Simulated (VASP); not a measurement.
# GaSiSb in VASP: a series of runs

GaSiSb is run at these levels: PBE+D3(BJ); tasks: single point.

All numbers are computed with VASP 6.6.1; they aren't measurements. Logs are shortened: lines on timing, memory, paths and dates and some standing lists are left out, and cuts for length are marked.

### Step 1. The cell of the first run

The cell holds a slab with vacuum, 3 atoms: a = 4.349 Å, b = 4.349 Å, c = 16.205 Å, α = 90.00°, β = 90.00°, γ = 120.00°.

### Step 2. Single point, PBE+D3(BJ), collinear spin

Contents of INCAR:

```
SYSTEM = GaSiSb
PREC = Accurate
ENCUT = 400
EDIFF = 1E-6
ISMEAR = 0
SIGMA = 0.05
LREAL = .FALSE.
LASPH = .TRUE.
NELM = 200
ALGO = Normal
ISIF = 2
LWAVE = .FALSE.
LCHARG = .FALSE.
ISPIN = 2
MAGMOM = 0 0 2
LORBIT = 11
LDIPOL = .TRUE.
IDIPOL = 3
DIPOL = 0.5 0.5 0.317
GGA = PE
IVDW = 12
NBANDS = 22
GGA_COMPAT = .FALSE.
NELMDL = -8
```

Contents of KPOINTS:

```
Automatic mesh
0
G
  6 6 1
  0 0 0
```

Contents of POSCAR:

```
GaSiSb
1.0
    4.3491655207      0.0000000000      0.0000000000
   -2.1745827604      3.7664878262      0.0000000000
    0.0000000000      0.0000000000     16.2051453226
Ga Sb Si
1 1 1
Direct
    0.3333333333      0.6666666667      0.2903488509
    0.6666666667      0.3333333333      0.2468351823
    0.5555555556      1.5555555556      0.4124903268
```

Potentials or basis: VASP PAW PBE potentials, release 64 (Ga_d, Sb, Si).

Launch:

```sh
cat potpaw_PBE.64/Ga_d/POTCAR potpaw_PBE.64/Sb/POTCAR potpaw_PBE.64/Si/POTCAR > POTCAR
mpirun -np 1 vasp_std > vasp.out
```

OUTCAR:

```text
SYSTEM = GaSiSb
   PREC = Accurate
   ENCUT = 400
   EDIFF = 1E-6
   ISMEAR = 0
   LREAL = .FALSE.
   LASPH = .TRUE.
   NELM = 200
   ISIF = 2
   ISPIN = 2
   LORBIT = 11
   GGA = PE
   IVDW = 12
   NELMDL = -8
 IVDW          = 12

 ion  position               nearest neighbor table
   1  0.333  0.667  0.290-   3 2.36   2 2.61   2 2.61   2 2.61
   2  0.667  0.333  0.247-   1 2.61   1 2.61   1 2.61   3 2.97
   3  0.556  0.556  0.412-   1 2.36   2 2.97

  LATTYP: Found a hexagonal cell.
 ALAT       =     4.3491655207
 C/A-ratio  =     3.7260355453

  Lattice vectors:

 A1 = (   4.3491655207,   0.0000000000,   0.0000000000)
 A2 = (  -2.1745827604,   3.7664878262,   0.0000000000)
 A3 = (   0.0000000000,   0.0000000000,  16.2051453226)

Analysis of symmetry for initial positions (statically):
=====================================================================
 Subroutine PRICEL returns:
 Original cell was already a primitive cell.

 Routine SETGRP: Setting up the symmetry group for a
 hexagonal supercell.

 Subroutine GETGRP returns: Found  1 space group operations
 (whereof  1 operations were pure point group operations)
 out of a pool of 24 trial point group operations.

The static configuration has the point symmetry C_1 .

Analysis of symmetry for dynamics (positions and initial velocities):
=====================================================================
 Subroutine PRICEL returns:
 Original cell was already a primitive cell.

 Routine SETGRP: Setting up the symmetry group for a
 hexagonal supercell.

 Subroutine GETGRP returns: Found  1 space group operations
 (whereof  1 operations were pure point group operations)
 out of a pool of 24 trial point group operations.

The dynamic configuration has the point symmetry C_1 .

Analysis of structural, dynamic, and magnetic symmetry:
=====================================================================
 Subroutine PRICEL returns:
 Original cell was already a primitive cell.

 Routine SETGRP: Setting up the symmetry group for a
 hexagonal supercell.

 Subroutine GETGRP returns: Found  1 space group operations
 (whereof  1 operations were pure point group operations)
 out of a pool of 24 trial point group operations.

The overall configuration has the point symmetry C_1 .

 Subroutine INISYM returns: Found  1 space group operations
 (whereof  1 operations are pure point group operations),
 and found     1 'primitive' translations

[... 120 lines left out ...]
   LEPSILON=     F    determine dielectric tensor
   LRPA    =     F    only Hartree local field effects (RPA)
 spin polarized calculation
 Gauss-broadening in eV      SIGMA  =   0.05
  energy-cutoff  :      400.00
  volume of cell :      265.46
 maximum number of plane-waves:      4833
   NGX = 15   NGY = 15   NGZ = 53

 dipolmoment           0.000000      0.000000     -0.000798 electrons x Angstroem

 number of electron      21.9999993 magnetization       0.2988741

 dipolmoment           0.000000      0.000000      0.026298 electrons x Angstroem

 Free energy of the ion-electron system (eV)
  ---------------------------------------------------
  ext. energy  EPLUGINS =         0.00000000
  ---------------------------------------------------
  free energy    TOTEN  =        -9.87114124 eV

  energy without entropy =       -9.86841185  energy(sigma->0) =       -9.86977655

 E-fermi :  -1.8185     XC(G=0):  -3.6121

 val. band max:       -1.8329393532   @ k =   0.1667  -0.0000   0.0000
 cond. band min:      -1.8001932383   @ k =   0.1667   0.1667   0.0000
 fundamental gap:      0.0327461149
 Fermi energy:        -1.8185235334

 spin component 1

 k-point     1 :       0.0000    0.0000    0.0000
  band No.  band energies     occupation
      1     -16.6533      1.00000
      2     -16.6416      1.00000
      3     -16.6202      1.00000
      4     -16.5965      1.00000
      5     -16.5516      1.00000
      6     -12.8042      1.00000
[... 489 lines left out ...]
     21       5.6709      0.00000
     22       5.8762      0.00000
 Fermi energy:        -1.8185235334

 spin component 2

 k-point     1 :       0.0000    0.0000    0.0000
  band No.  band energies     occupation
      1     -16.6489      1.00000
      2     -16.6367      1.00000
      3     -16.6154      1.00000
      4     -16.5912      1.00000
      5     -16.5463      1.00000
      6     -12.7548      1.00000
[... 489 lines left out ...]
     21       5.7238      0.00000
     22       5.9020      0.00000

------------------------ aborting loop because EDIFF is reached ----------------------------------------

 vacuum level on the upper side and lower side of the slab       (xc-potential included)         0.139        -0.141

 Edisp (eV)   -0.59773

 E8    (eV) :    -0.2846

  FORCE on cell =-STRESS in cart. coord.  units (eV):
  Direction    XX          YY          ZZ          XY          YZ          ZX
  --------------------------------------------------------------------------------------
  -------------------------------------------------------------------------------------
  Total       0.71000    -0.28201     0.14521    -0.77514    -0.74086     1.10261
  in kB       4.28523    -1.70206     0.87639    -4.67837    -4.47146     6.65484
  external pressure =        1.15 kB  Pullay stress =        0.00 kB

 VOLUME and BASIS-vectors are now :
 -----------------------------------------------------------------------------
  energy-cutoff  :      400.00
  volume of cell :      265.46
      direct lattice vectors                 reciprocal lattice vectors
     4.349165521  0.000000000  0.000000000     0.229929166  0.132749666  0.000000000
    -2.174582760  3.766487826  0.000000000     0.000000000  0.265499332  0.000000000
     0.000000000  0.000000000 16.205145323     0.000000000  0.000000000  0.061708796

 POSITION                                       TOTAL-FORCE (eV/Angst)
 -----------------------------------------------------------------------------------
     -0.00000      2.51099      4.70515        -0.732418      0.264258      0.291565
      2.17458      1.25550      4.00000         0.129454      0.081148     -0.294530
      1.20810      2.09249      6.68447         0.602964     -0.345406      0.002964
 -----------------------------------------------------------------------------------
    total drift:                               -0.000070      0.000012     -0.001262

  FREE ENERGIE OF THE ION-ELECTRON SYSTEM (eV)
  ---------------------------------------------------
  free  energy   TOTEN  =       -10.4688749241 eV

  energy  without entropy=      -10.4661455278  energy(sigma->0) =      -10.46751023

 vacuum level on the upper side and lower side of the slab         2.976         2.686

 total charge

# of ion       s       p       d       tot
------------------------------------------
    1        0.942   0.816   9.971  11.729
    2        1.169   1.264   0.029   2.462
    3        0.927   0.606   0.000   1.534
--------------------------------------------------
tot          3.039   2.686   9.999  15.725

 magnetization (x)

# of ion       s       p       d       tot
------------------------------------------
    1        0.005   0.006   0.004   0.015
    2        0.001   0.018   0.001   0.020
    3        0.002   0.065   0.000   0.067
--------------------------------------------------
tot          0.008   0.089   0.005   0.102
```

Wall time 2.2 min (1 thread of Intel Xeon 6975P-C (Granite Rapids), shared host); peak memory 0.39 GiB.

What came out:

```
Free energy                                           : -10.4689 eV
Largest force                                         : 0.831 eV/Å
Net moment                                            : 0.30 μB per cell
Site moments                                          : Ga +0.01; Sb +0.02; Si +0.07 μB
Valence electrons inside the program's atomic spheres : Ga 11.73; Sb 2.46; Si 1.53
Dispersion energy per atom                            : -0.199 eV
```

Forces in eV/Å, atoms in the order of the input:
```
Ga  -0.732  0.264  0.292
Sb   0.129  0.081 -0.295
Si   0.603 -0.345  0.003
```

Levels at points of the mesh, in eV from the Fermi level:
Spin up:
| k point | band 8 | band 9 | band 10 | band 11 | band 12 | band 13 | band 14 | band 15 |
| --- | --- | --- | --- | --- | --- | --- | --- | --- |
| (0.00, 0.00, 0.00) | -2.61 | -1.10 | -0.74 | -0.51 | 1.05 | 1.49 | 2.42 | 3.40 |
| (0.50, 0.00, 0.00) | -5.61 | -2.18 | -1.47 | -1.22 | -0.38 | 2.23 | 2.49 | 3.69 |
| (0.00, 0.50, 0.00) | -5.33 | -2.19 | -1.73 | -0.86 | -0.37 | 1.77 | 2.58 | 3.84 |
| (0.50, 0.50, 0.00) | -4.91 | -2.44 | -2.21 | -0.54 | 0.85 | 1.36 | 1.79 | 4.77 |
Spin down:
| k point | band 9 | band 10 | band 11 | band 12 | band 13 | band 14 |
| --- | --- | --- | --- | --- | --- | --- |
| (0.00, 0.00, 0.00) | -1.07 | -0.69 | -0.44 | 1.34 | 1.56 | 2.52 |
| (0.50, 0.00, 0.00) | -2.15 | -1.33 | -1.15 | -0.14 | 2.32 | 2.61 |
| (0.00, 0.50, 0.00) | -2.15 | -1.61 | -0.77 | -0.14 | 1.85 | 2.67 |
| (0.50, 0.50, 0.00) | -2.35 | -2.15 | -0.47 | 0.96 | 1.58 | 1.89 |

Caveat: spin-orbit coupling is left out, which moves the levels of the heavy elements.

### Step 3. Single point, PBE+D3(BJ), collinear spin

Changes to INCAR since step 2:

```diff
@@ -12,3 +12,3 @@
 LWAVE = .FALSE.
-LCHARG = .FALSE.
+LCHARG = .TRUE.
 ISPIN = 2
@@ -18,5 +18,8 @@
 IDIPOL = 3
-DIPOL = 0.5 0.5 0.317
+DIPOL = 0.5 0.5 0.315
 GGA = PE
 IVDW = 12
+LELF = .TRUE.
+LVHAR = .TRUE.
+LVACPOTAV = .TRUE.
 NBANDS = 22
```

Contents of KPOINTS:

```
regular mesh
0
G
  6 6 1
  0 0 0
```

Changes to POSCAR since step 2:

```diff
@@ -10,2 +10,2 @@
     0.6666666667      0.3333333333      0.2468351823
-    0.5555555556      1.5555555556      0.4124903268
+    1.2222222222      0.8888888889      0.4085757298
```

Potentials or basis: VASP PAW PBE potentials, release 64 (Ga_d, Sb, Si).

Launch:

```sh
cat potpaw_PBE.64/Ga_d/POTCAR potpaw_PBE.64/Sb/POTCAR potpaw_PBE.64/Si/POTCAR > POTCAR
mpirun -np 1 vasp_std > vasp.out
```

Run time: 3 min. Hardware: 1 thread of Intel Xeon 6975P-C (Granite Rapids), shared host; peak memory 0.41 GiB.

It converged, with:

```
Free energy                                           : -10.2792 eV
Largest force                                         : 1.049 eV/Å
Band gap on the k mesh                                : zero (filled and empty bands overlap)
Net moment                                            : 0.00 μB per cell
Valence electrons inside the program's atomic spheres : Ga 11.76; Sb 2.45; Si 1.53
Dispersion energy per atom                            : -0.206 eV
```

Forces in eV/Å, atoms in the order of the input:
```
Ga   0.809 -0.641  0.189
Sb  -0.530  0.126 -0.188
Si  -0.279  0.515 -0.001
```

Levels at points of the mesh, in eV from the Fermi level:
Spin up:
| k point | band 7 | band 8 | band 9 | band 10 | band 11 | band 12 | band 13 | band 14 | band 15 | band 16 |
| --- | --- | --- | --- | --- | --- | --- | --- | --- | --- | --- |
| (0.00, 0.00, 0.00) | -7.38 | -2.94 | -1.40 | -1.15 | -0.35 | 0.71 | 1.26 | 1.79 | 2.79 | 3.14 |
| (0.50, 0.00, 0.00) | -8.20 | -5.22 | -2.61 | -2.45 | -0.85 | -0.04 | 0.66 | 2.15 | 3.71 | 5.12 |
| (0.00, 0.50, 0.00) | -8.36 | -5.17 | -2.75 | -2.45 | -0.82 | 0.17 | 0.69 | 2.01 | 3.97 | 5.20 |
| (0.50, 0.50, 0.00) | -7.18 | -6.13 | -2.66 | -1.97 | -1.49 | -0.07 | 1.25 | 2.50 | 3.13 | 5.10 |
Spin down:
```csv
k point,band 7,band 8,band 9,band 10,band 11,band 12,band 13,band 14,band 15,band 16
"(0.00, 0.00, 0.00)",-7.38,-2.94,-1.40,-1.15,-0.35,0.71,1.26,1.79,2.79,3.14
"(0.50, 0.00, 0.00)",-8.20,-5.22,-2.61,-2.45,-0.85,-0.04,0.66,2.15,3.71,5.12
"(0.00, 0.50, 0.00)",-8.36,-5.17,-2.75,-2.45,-0.82,0.17,0.69,2.01,3.97,5.20
"(0.50, 0.50, 0.00)",-7.18,-6.13,-2.66,-1.97,-1.49,-0.07,1.25,2.50,3.13,5.10
```

Caveat: spin-orbit coupling is left out, which moves the levels of the heavy elements.
